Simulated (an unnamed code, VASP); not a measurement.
# Two plane-wave programs on SiC

```
CELL_PARAMETERS angstrom
2.95446 0.00000 0.00000
-1.47723 2.55863 0.00000
0.00000 0.00000 10.07677
ATOMIC_POSITIONS crystal
Si 0.66667 0.33333 0.93784
Si 0.33333 0.66667 0.43784
Si 0.00000 0.00000 0.68789
Si 0.00000 0.00000 0.18789
C 0.66667 0.33333 0.74980
C 0.33333 0.66667 0.24980
C 0.00000 0.00000 0.50046
C 0.00000 0.00000 0.00046
```

Change from the starting cell: strain -0.040 along x and y, +0.000 along z, atoms carried along.

Alike in both runs: task single point; functional r2SCAN; k mesh 12 × 12 × 4; occupations gaussian, width 0.05 eV; no spin polarisation.

|  | VASP | unnamed code |
| --- | --- | --- |
| version | VASP 6.6.1 | unnamed code |
| potentials or method | VASP PAW PBE potentials, release 64 (Si, C) | scalar-relativistic, plane waves, PAW |
| plane-wave cutoff (eV) | 520 | 500 |
| valence electrons in the cell | 32 | 32 |

```csv
,VASP,unnamed code,unnamed code less VASP
gap on the k mesh at the Fermi level (eV),2.41,2.40,-0.013
least direct gap on the mesh (eV),3.74,3.73,-0.013
pressure (GPa),22.2,22.5,+0.27
"traceless stress, the component that is largest in VASP (GPa)",-19.10,-19.03,+0.077
rms of the force components (eV/Å),0.290,0.293,+0.0029
```

VASP's potentials were made for PBE, not for r2SCAN. Atom by atom the forces differ by 0.003 eV/Å (rms over components).

Cost of the runs:

|  | VASP | unnamed code |
| --- | --- | --- |
| wall time | not given | 8.8 s |
| run on | 1 core | 2 threads |
| processor | AMD EPYC 7R43 (Zen 3) | Intel Xeon Platinum 8375C (Ice Lake) |
| launch command | `mpirun -np 1 vasp_std > vasp.out` | `dft run input.yaml --threads 2 --pin off --max-ram 5120MiB --backend cpu --events-out ev --progress --plain --runs-dir out` |

Each run was timed once on a shared host, so it is rough. A time includes anything else that the run computed. The unnamed code was a development build. These times show the scale of the cost.
